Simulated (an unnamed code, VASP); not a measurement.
Li3Ta2O: VASP beside the unnamed code

File INCAR:

```
PREC = Accurate
ENCUT = 520
EDIFF = 1E-6
ISMEAR = 0
SIGMA = 0.1
LREAL = F
LASPH = T
NELM = 150
ALGO = Normal
ISIF = 2
LWAVE = F
LCHARG = T
ISPIN = 2
MAGMOM = 0 0 0 1 1 0
LORBIT = 11
LMAXMIX = 4
GGA = PE
LELF = T
LVHAR = T
NBANDS = 32
```

The input KPOINTS:

```
Automatic mesh
0
Gamma
  6 6 6
```

POSCAR

```
Li3Ta2O
1.0
    2.4621419900      1.4215183407      3.6540359472
   -2.4621419900      1.4215183407      3.6540359472
    0.0000000000     -2.8430366815      3.6540359472
Li Ta O
3 2 1
Direct
    0.5000000000      0.5000000000      0.0000000000
    0.0000000000      0.5000000000      0.5000000000
    0.5000000000      0.0000000000      0.5000000000
    0.1197104461      0.1197104461      0.1197104461
    0.8802895539      0.8802895539      0.8802895539
    0.5000000000      0.5000000000      0.5000000000
```

Input for the unnamed code:

```yaml
crystal:
  lattice:
    - [2.46214199, 1.4215183407, 3.6540359472]
    - [-2.46214199, 1.4215183407, 3.6540359472]
    - [0.0, -2.8430366815, 3.6540359472]
  atoms:
    - { symbol: Li, position: [0.5, 0.5, 0.0] }
    - { symbol: Li, position: [0.0, 0.5, 0.5] }
    - { symbol: Li, position: [0.5, 0.0, 0.5] }
    - { symbol: Ta, position: [0.1197104461, 0.1197104461, 0.1197104461], spin: 1.0 }
    - { symbol: Ta, position: [0.8802895539, 0.8802895539, 0.8802895539], spin: 1.0 }
    - { symbol: O, position: [0.5, 0.5, 0.5] }
basis:
  ecutwfc: 420
kpoints:
  mp_grid: { grid: [6, 6, 6] }
hamiltonian:
  xc: pbe
scf:
  occupations: { method: gaussian, width: 0.1 }
  lower_state_search: "off"
output:
  forces: true
  stress: true
  eigenvalues: true
  populations: true
magnetization:
  spin_polarized: true
```

Alike in both runs: task single point; functional PBE; k mesh 6 × 6 × 6; occupations gaussian, width 0.1 eV; collinear spin.

```csv
,VASP,unnamed code
version,VASP 6.6.1,unnamed code
potentials or method,"VASP PAW PBE potentials, release 64 (Li_sv, Ta_pv, O)","scalar-relativistic, plane waves, PAW"
plane-wave cutoff (eV),520,420
valence electrons in the cell,37,41
```

|  | VASP | unnamed code | unnamed code less VASP |
| --- | --- | --- | --- |
| gap on the k mesh at the Fermi level (eV) | none | none | - |
| rms of the force components (eV/Å) | 0.001 | 0.004 | +0.0030 |
| net moment per atom (μB) | 0.00 | 0.00 | 0.000 |

Atom by atom the forces differ by 0.005 eV/Å (rms over components). A gap of «none» marks a metal or a gap that the smearing closes. With one functional, cell and mesh, what is left measures potentials, basis and numerics. VASP's potentials hold 37 valence electrons a cell and the unnamed code's 41, so a difference there can come from the potentials and not from the codes. The unnamed code's warnings: seeded moment not kept.

Neither program's run includes spin-orbit coupling. Noted on VASP's run: the cutoff is under 1.25 times that of the potentials, so the pressure is a little rough.

Run times:

|  | VASP | unnamed code |
| --- | --- | --- |
| wall time | not given | 28 s |
| run on | 1 core | 1 thread |
| processor | Intel Xeon 6975P-C (Granite Rapids) | Arm Neoverse N1 |
| launch command | `mpirun -np 1 vasp_std > vasp.out` | `dft run input.yaml --threads 1 --pin off --max-ram 2560MiB --backend cpu --events-out ev --progress --plain --runs-dir out` |

Each time is that of a single run on a host shared with other jobs, which can slow it. A run may also have computed things that aren't shown. The unnamed code was a development build. These times show the scale of the cost.
